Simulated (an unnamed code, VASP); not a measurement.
AlP in VASP and in the unnamed code

```xyz
2
Lattice="0.0000 2.7255 2.7255 2.7255 0.0000 2.7255 2.7255 2.7255 0.0000" Properties=species:S:1:pos:R:3 pbc="T T T"
Al    0.0034   -0.0309   -0.0349
P     1.3729    1.3200    1.3274
```

Alike in both runs: task single point; functional PBEsol; k mesh 4 × 4 × 4; no spin polarisation.

|  | VASP | unnamed code |
| --- | --- | --- |
| version | VASP 6.6.1 | unnamed code |
| potentials or method | VASP PAW PBE potentials, release 64 (Al, P) | plane waves, PAW |
| plane-wave cutoff (eV) | 500 | 420 |
| occupations | gaussian, width 0.01 eV | fixed |
| valence electrons in the cell | 8 | 8 |

|  | VASP | unnamed code | unnamed code less VASP |
| --- | --- | --- | --- |
| rms of the force components (eV/Å) | 0.081 | 0.081 | 0.0000 |

VASP's potentials were made for PBE, not for PBEsol. Atom by atom the forces differ by 0.000 eV/Å (rms over components).

The k mesh is coarse, so the values compare programs but aren't converged.
